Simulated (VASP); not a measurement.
Input of a VASP 6.6.1 run:

The input INCAR:

```
ALGO = Normal
EDIFF = 1E-6
ENCUT = 500
GGA = PE
GGA_COMPAT = F
ISIF = 2
ISMEAR = 0
LASPH = T
LCHARG = F
LREAL = F
LWAVE = F
NBANDS = 33
NELM = 120
PREC = Accurate
SIGMA = 0.2
```

File KPOINTS:

```
k-points
0
Gamma
  4 4 2
```

The input POSCAR:

```
Ti2Te2Mo
1.0
    4.3735476837     -0.0000000027      0.0000000000
   -2.1867738395      3.7876034001      0.0000000000
    0.0000000000      0.0000000000      6.2927814614
Ti Te Mo
2 2 1
Direct
    0.6666666667      0.3333333333      0.3592691123
    0.3333333333      0.6666666667      0.6407308877
    0.6666666667      0.3333333333      0.7995844371
    0.3333333333      0.6666666667      0.2004155629
    0.0000000000      0.0000000000      0.0000000000
```

Potentials or basis: VASP PAW PBE potentials, release 64 (Ti_sv, Te, Mo_sv).

The run is started by

```sh
$ cat potpaw_PBE.64/Ti_sv/POTCAR potpaw_PBE.64/Te/POTCAR potpaw_PBE.64/Mo_sv/POTCAR > POTCAR
$ mpirun -np 1 vasp_std > vasp.out
```

Predict the pressure.

0.4 GPa.

Estimate the band gap on the k mesh.

zero (bands 25 and 26 overlap by 0.23 eV).

What does it give for the largest force?

0.024 eV/Å.

Forces on the atoms (eV/Å):
```
Ti   0.000  0.000 -0.024
Ti   0.000  0.000  0.024
Te   0.000  0.000 -0.007
Te   0.000  0.000  0.007
Mo   0.000  0.000  0.000
```

Caveat: the k points lie up to 0.50 Å⁻¹ apart; spin-orbit coupling is left out, which moves the levels of the heavy elements.

Cost: the PBE single point behind this (5 atoms in its input) took 23 s (wall time) on one MPI rank of Intel Xeon (Emerald Rapids). The host was shared with other jobs, which can slow a run.
